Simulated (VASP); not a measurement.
# Mg2NCl (P-1) in VASP: a series of runs

The runs below take Mg2NCl through single point, with PBE.

Everything below comes from runs of VASP 6.6.1. Logs are shortened: lines on timing, memory, paths and dates and some standing lists are left out, and cuts for length are marked.

## Step 1: The cell of the first run

The typed cell holds 4 atoms: a = 6.265 Å, b = 6.341 Å, c = 6.303 Å, α = 32.51°, β = 28.63°, γ = 30.63°.

## Step 2: Single point, PBE (strain -0.1500 x Voigt [0, 0, 0, 0, 0, 1])

Input file INCAR:

```
SYSTEM = Mg2NCl
PREC = Accurate
ENCUT = 520
EDIFF = 1E-6
ISMEAR = 0
SIGMA = 0.05
LREAL = .False.
LASPH = .True.
NELM = 100
ALGO = Normal
ISIF = 2
LWAVE = .False.
LCHARG = .True.
GGA = PE
LELF = .True.
LVHAR = .True.
NBANDS = 16
```

Input file KPOINTS:

```
regular mesh
0
Gamma
  9 9 9
  0 0 0
```

Input file POSCAR:

```
Mg2NCl
1.0
    1.5887576423      0.8342363216      6.0029770000
   -1.7325755899      1.0833363140      6.0029770000
    0.1438179477     -1.9175726357      6.0029770000
Mg N Cl
2 1 1
Direct
    0.2228150000      0.2228150000      0.2228150000
    0.7771850000      0.7771850000      0.7771850000
    0.5000000000      0.5000000000      0.5000000000
    0.0000000000      0.0000000000      0.0000000000
```

Potentials or basis: VASP PAW PBE potentials, release 64 (Mg, N, Cl).

Run with:

```sh
$ cat potpaw_PBE.64/Mg/POTCAR potpaw_PBE.64/N/POTCAR potpaw_PBE.64/Cl/POTCAR > POTCAR
$ mpirun -np 1 vasp_std > vasp.out
```

OUTCAR:

```text
SYSTEM = Mg2NCl
   PREC = Accurate
   ENCUT = 520
   EDIFF = 1E-6
   ISMEAR = 0
   LREAL = .False.
   LASPH = .True.
   NELM = 100
   ISIF = 2
   GGA = PE

 ion  position               nearest neighbor table
   1  0.223  0.223  0.223-   3 2.06   3 2.17   3 2.28   4 2.68   2 2.70   4 2.77   2 2.79   4 2.85
                             2 2.87
   2  0.777  0.777  0.777-   3 2.06   3 2.17   3 2.28   4 2.68   1 2.70   4 2.77   1 2.79   4 2.85
                             1 2.87
   3  0.500  0.500  0.500-   1 2.06   2 2.06   2 2.17   1 2.17   2 2.28   1 2.28
   4  0.000  0.000  0.000-   2 2.68   1 2.68   1 2.77   2 2.77   1 2.85   2 2.85

  LATTYP: Found a triclinic cell.
 ALAT       =     6.3034515369
 B/A-ratio  =     1.3915618227
 C/A-ratio  =     2.6849103230
 COS(alpha) =     0.0179332375
 COS(beta)  =     0.6202677667
 COS(gamma) =     0.7930161780

  Lattice vectors:

 A1 = (  -0.1438179477,   1.9175726357,  -6.0029770000)
 A2 = (   4.6224549791,   4.4202816006,  -6.0029770000)
 A3 = ( -11.2651214436,  -3.9220816157, -12.0059540000)

Analysis of symmetry for initial positions (statically):
=====================================================================
 Subroutine PRICEL returns:
 Original cell was already a primitive cell.

 Routine SETGRP: Setting up the symmetry group for a
 triclinic supercell.

 Subroutine GETGRP returns: Found  2 space group operations
 (whereof  2 operations were pure point group operations)
 out of a pool of  2 trial point group operations.

The static configuration has the point symmetry S_2 .

Analysis of symmetry for dynamics (positions and initial velocities):
=====================================================================
 Subroutine PRICEL returns:
 Original cell was already a primitive cell.

 Routine SETGRP: Setting up the symmetry group for a
 triclinic supercell.

 Subroutine GETGRP returns: Found  2 space group operations
 (whereof  2 operations were pure point group operations)
 out of a pool of  2 trial point group operations.

The dynamic configuration has the point symmetry S_2 .

 Subroutine INISYM returns: Found  2 space group operations
 (whereof  2 operations are pure point group operations),
 and found     1 'primitive' translations

----------------------------------------------------------------------------------------

                                     Primitive cell

  volume of cell :      57.0259

  direct lattice vectors                    reciprocal lattice vectors
     1.588757642  0.834236322  6.002977000     0.315898154  0.197523239  0.055528004
    -1.732575590  1.083336314  6.002977000    -0.289676023  0.152105175  0.055528004
     0.143817948 -1.917572636  6.002977000    -0.026222131 -0.349628414  0.055528004

  length of vectors
     6.265447626  6.341227689  6.303451537     0.376683465  0.331860727  0.354980263

  position of ions in fractional coordinates (direct lattice)
     0.222815000  0.222815000  0.222815000
     0.777185000  0.777185000  0.777185000
     0.500000000  0.500000000  0.500000000
     0.000000000  0.000000000  0.000000000

  ion indices of the primitive-cell ions
   primitive index   ion index
                 1           1
                 2           2
                 3           3
                 4           4

----------------------------------------------------------------------------------------

 KPOINTS: regular mesh

Automatic generation of k-mesh.
 Grid dimensions read from file:
 generate k-points for:    9    9    9

 Generating k-lattice:

  Cartesian coordinates                     Fractional coordinates (reciprocal lattice)
     0.035099795  0.021947027  0.006169778     0.111111111  0.000000000 -0.000000000
    -0.032186225  0.016900575  0.006169778    -0.000000000  0.111111111  0.000000000
    -0.002913570 -0.038847602  0.006169778     0.000000000  0.000000000  0.111111111

  Length of vectors
     0.041853718  0.036873414  0.039442251

  Shift w.r.t. Gamma in fractional coordinates (k-lattice)
     0.000000000  0.000000000  0.000000000

 Subroutine IBZKPT returns following result:
 ===========================================

 Found    365 irreducible k-points:

 Following reciprocal coordinates:
            Coordinates               Weight
  0.000000  0.000000  0.000000      1.000000
  0.111111  0.000000 -0.000000      2.000000
  0.222222  0.000000  0.000000      2.000000
  0.333333 -0.000000 -0.000000      2.000000
  0.444444  0.000000  0.000000      2.000000
  0.000000  0.111111  0.000000      2.000000
[... 16 lines left out ...]
 -0.111111  0.222222  0.000000      2.000000
  0.000000  0.333333 -0.000000      2.000000
 [... further k-points ...]
   k-points           NKPTS =    365   k-points in BZ     NKDIM =    365   number of bands    NBANDS=     16
   number of dos      NEDOS =    301   number of ions     NIONS =      4
   total plane-waves  NPLWV = 110592
   dimension x,y,z NGX =    48 NGY =   48 NGZ =   48
   dimension x,y,z NGXF=    96 NGYF=   96 NGZF=   96
   ions per type =               2   1   1
   NGX,Y,Z   is equivalent  to a cutoff of  12.74, 12.58, 12.66 a.u.
   NGXF,Y,Z  is equivalent  to a cutoff of  25.47, 25.17, 25.32 a.u.
 SYSTEM =  Mg2NCl
   PREC   = accura    normal or accurate (medium, high low for compatibility)
   ISTART =      0    job   : 0-new  1-cont  2-samecut
   ICHARG =      2    charge: 1-file 2-atom 10-const
   ISPIN  =      1    spin polarized calculation?
   LNONCOLLINEAR =      F non collinear calculations
   LSORBIT =      F    spin-orbit coupling
   LASPH  =      T    aspherical Exc in radial PAW
   ENCUT  =  520.0 eV  38.22 Ry    6.18 a.u.  11.65 11.79 11.72*2*pi/ulx,y,z
   NELM   =    100;   NELMIN=  2; NELMDL= -5     # of ELM steps
   EDIFF  = 0.1E-05   stopping-criterion for ELM
   LREAL  =      F    real-space projection
   EDIFFG = 0.1E-04   stopping-criterion for IOM
   NSW    =      0    number of steps for IOM
   IBRION =     -1    ionic relax: 0-MD 1-quasi-New 2-CG
   NFREE  =      0    steps in history (QN), initial steepest desc. (CG)
   ISIF   =      2    stress and relaxation
   ISYM   =      2    0-nonsym 1-usesym 2-fastsym
   POTIM  = 0.5000    time-step for ionic-motion
   TEBEG  =    0.0;   TEEND  =   0.0 temperature during run
   PSTRESS=    0.0 pullay stress
   NELECT =      16.0000    total number of electrons
   NUPDOWN=      -1.0000    fix difference up-down
   EMIN   =  10.00;   EMAX   =-10.00  energy-range for DOS
   EFERMI =   0.00;   METHOD = LEGACY
   ISMEAR =     0;   SIGMA  =   0.05  broadening in eV -4-tet -1-fermi 0-gaus
   EFERMI_NEDOS =   21; number of points for ismear=-14 and -15
   IALGO  =     38    algorithm
   IMIX   =      4    mixing-type and parameters
     AMIX     =   0.40;   BMIX     =  1.00
     AMIX_MAG =   1.60;   BMIX_MAG =  1.00
  volume/ion in A,a.u.               =      14.26        96.21
  Fermi-wavevector in a.u.,A,eV,Ry     =   1.071743  2.025301 15.628104  1.148633
  Thomas-Fermi vector in A             =   2.207493
   LORBIT       =      0    0 simple, 1 ext, 2 COOP (PROOUT), +10 PAW based schemes
   GGA     = PE    functional components
   LHFCALC =     F    Hartree Fock is set to
   AEXX    =    0.0000 exact exchange contribution
   IVDW    =     0    specifies the selected vdW correction
   LEPSILON=     F    determine dielectric tensor
   LRPA    =     F    only Hartree local field effects (RPA)
 non-spin polarized calculation
 Gauss-broadening in eV      SIGMA  =   0.05
  energy-cutoff  :      520.00
  volume of cell :       57.03
 maximum number of plane-waves:      1551
   NGX = 23   NGY = 23   NGZ = 23

 number of electron      16.0000000 magnetization

 Free energy of the ion-electron system (eV)
  ---------------------------------------------------
  ext. energy  EPLUGINS =         0.00000000
  ---------------------------------------------------
  free energy    TOTEN  =       -17.47717685 eV

  energy without entropy =      -17.47717685  energy(sigma->0) =      -17.47717685

 E-fermi :   4.7328     XC(G=0):  -9.9424

 val. band max:        4.5299357704   @ k =   0.0000   0.0000   0.0000
 cond. band min:       6.1486305602   @ k =   0.0000   0.0000   0.0000
 fundamental gap:      1.6186947898
 Fermi energy:         4.7328279483

 k-point     1 :       0.0000    0.0000    0.0000
  band No.  band energies     occupation
      1     -12.4677      2.00000
      2      -8.6641      2.00000
      3      -2.2254      2.00000
      4       1.3598      2.00000
      5       2.1387      2.00000
      6       3.0140      2.00000
[... 8 lines left out ...]
     15      15.0461      0.00000
     16      15.7419      0.00000

 k-point     2 :       0.1111    0.0000   -0.0000
  band No.  band energies     occupation
      1     -12.3543      2.00000
      2      -8.5545      2.00000
      3      -2.0523      2.00000
      4       1.1458      2.00000
      5       1.5705      2.00000
      6       2.9566      2.00000
[... 8 lines left out ...]
     15      13.7979      0.00000
     16      14.5205      0.00000

 k-point     3 :       0.2222    0.0000    0.0000
  band No.  band energies     occupation
      1     -12.0479      2.00000
      2      -8.2567      2.00000
      3      -1.5742      2.00000
      4       0.1367      2.00000
      5       0.9404      2.00000
      6       2.3070      2.00000
[... 8 lines left out ...]
     15      14.1146      0.00000
     16      14.5661      0.00000

 k-point     4 :       0.3333   -0.0000   -0.0000
  band No.  band energies     occupation
      1     -11.6578      2.00000
      2      -7.8739      2.00000
      3      -1.0962      2.00000
      4      -0.8991      2.00000
      5       0.5680      2.00000
      6       1.2732      2.00000
[... 8 lines left out ...]
     15      13.6260      0.00000
     16      15.1079      0.00000
[... 324 lines left out ...]
 k-point    22 :      -0.2222    0.2222   -0.0000
  band No.  band energies     occupation
      1     -11.6721      2.00000
      2      -7.8485      2.00000
      3      -1.3102      2.00000
      4      -0.8165      2.00000
      5       0.3078      2.00000
      6       0.8434      2.00000
[... 8 lines left out ...]
     15      14.6567      0.00000
     16      14.8246      0.00000

 k-point    23 :      -0.1111    0.2222    0.0000
  band No.  band energies     occupation
      1     -11.9807      2.00000
      2      -8.1578      2.00000
      3      -1.4246      2.00000
      4      -0.8340      2.00000
      5       1.0941      2.00000
      6       1.4355      2.00000
[... 8 lines left out ...]
     15      14.5259      0.00000
     16      14.8836      0.00000

 k-point    24 :       0.0000    0.3333   -0.0000
  band No.  band energies     occupation
      1     -11.9580      2.00000
      2      -8.1292      2.00000
      3      -1.4843      2.00000
      4      -1.0397      2.00000
      5       0.6316      2.00000
      6       1.7813      2.00000
[... 8 lines left out ...]
     15      15.2346      0.00000
     16      15.4110      0.00000

 [... further k-points ...]
[... 5 lines left out ...]
  --------------------------------------------------------------------------------------
  -------------------------------------------------------------------------------------
  Total        0.1786217      1.1706398      0.2177418      4.3409246      0.3436356     -0.7070447
  in kB        5.0184828     32.8898176      6.1175840    121.9608425      9.6546442    -19.8648380
  external PRESSURE =      14.6752948 kB  Pullay stress =       0.0000000 kB

 VOLUME and BASIS-vectors are now :
 -----------------------------------------------------------------------------
  energy-cutoff  :      520.00
  volume of cell :       57.03
      direct lattice vectors                 reciprocal lattice vectors
     1.588757642  0.834236322  6.002977000     0.315898154  0.197523239  0.055528004
    -1.732575590  1.083336314  6.002977000    -0.289676023  0.152105175  0.055528004
     0.143817948 -1.917572636  6.002977000    -0.026222131 -0.349628414  0.055528004

 POSITION                                       TOTAL-FORCE (eV/Angst)
 -----------------------------------------------------------------------------------
      0.00000     -0.00000      4.01266        -0.081695      0.137666      0.084072
      0.00000     -0.00000     13.99627         0.081695     -0.137666     -0.084072
      0.00000     -0.00000      9.00447        -0.000000      0.000000     -0.000000
      0.00000      0.00000      0.00000         0.000000      0.000000      0.000000
 -----------------------------------------------------------------------------------
    total drift:                                0.000000     -0.000000     -0.000000

  FREE ENERGIE OF THE ION-ELECTRON SYSTEM (eV)
  ---------------------------------------------------
  free  energy   TOTEN  =       -17.4771768523 eV

  energy  without entropy=      -17.4771768522  energy(sigma->0) =      -17.47717685
```

Run time: 6.3 min. Hardware: 1 thread of Intel Xeon 6975P-C (Granite Rapids), shared host; peak memory 0.57 GiB.

What came out:

```
Free energy            : -17.4772 eV
Pressure               : 1.5 GPa
Largest force          : 0.181 eV/Å
Band gap on the k mesh : 1.62 eV
```

Forces in eV/Å, atoms in the order of the input:
```
Mg  -0.082  0.138  0.084
Mg   0.082 -0.138 -0.084
N    0.000  0.000  0.000
Cl   0.000  0.000  0.000
```

Levels at points of the mesh, in eV from the valence-band top:
```
           k point  band 4  band 5  band 6  band 7  band 8  band 9  band 10  band 11  band 12  band 13
(0.00, 0.00, 0.00)   -3.17   -2.39   -1.52   -0.75    0.00    1.62     4.61     7.83     8.06     8.23
```

Caveat: the cell differs from its parent crystal (strain -0.1500 x Voigt [0, 0, 0, 0, 0, 1]).

## Step 3: Single point, PBE (strain +0.1125 x Voigt [0, 0, 0, 0, 0, 1])

Input file INCAR:

```
ALGO = Normal
EDIFF = 1E-7
ENCUT = 520
GGA = PE
ISIF = 2
ISMEAR = 0
LASPH = T
LCHARG = F
LREAL = F
LWAVE = F
NBANDS = 16
NELM = 100
PREC = Accurate
SIGMA = 0.05
```

Input file KPOINTS:

```
k-points
0
Gamma
  9 9 9
```

Input file POSCAR:

```
Mg2NCl
1.0
    1.7145983465      1.0521988150      6.0029770000
   -1.6067348857      0.8653738207      6.0029770000
   -0.1078634608     -1.9175726357      6.0029770000
Mg N Cl
2 1 1
Direct
    0.2228150000      0.2228150000      0.2228150000
    0.7771850000      0.7771850000      0.7771850000
    0.5000000000      0.5000000000      0.5000000000
    0.0000000000      0.0000000000      0.0000000000
```

Potentials or basis: VASP PAW PBE potentials, release 64 (Mg, N, Cl).

Run with:

```sh
$ cat potpaw_PBE.64/Mg/POTCAR potpaw_PBE.64/N/POTCAR potpaw_PBE.64/Cl/POTCAR > POTCAR
$ mpirun -np 1 vasp_std > vasp.out
```

Run time: 7.1 min. Hardware: 1 thread of Intel Xeon 6975P-C (Granite Rapids), shared host; peak memory 0.58 GiB.

Results (log left out):

```
Free energy            : -17.6214 eV
Pressure               : 0.6 GPa
Largest force          : 0.109 eV/Å
Band gap on the k mesh : 1.80 eV
```

Forces on the atoms (eV/Å):
```
Mg   0.074  0.078  0.022
Mg  -0.074 -0.078 -0.022
N    0.000  0.000  0.000
Cl   0.000  0.000  0.000
```

Stress tensor (GPa, compression positive):
```
 0.07 -9.11  1.57
-9.11  1.63  0.55
 1.57  0.55  0.15
```

Levels at points of the mesh, in eV from the valence-band top:
| k point | band 5 | band 6 | band 7 | band 8 | band 9 | band 10 | band 11 | band 12 |
| --- | --- | --- | --- | --- | --- | --- | --- | --- |
| (0.00, 0.00, 0.00) | -2.39 | -1.37 | -0.57 | 0.00 | 1.80 | 4.86 | 7.98 | 8.35 |

Caveat: the cell differs from its parent crystal (strain +0.1125 x Voigt [0, 0, 0, 0, 0, 1]).

(Part 1 of 2 ends here.)
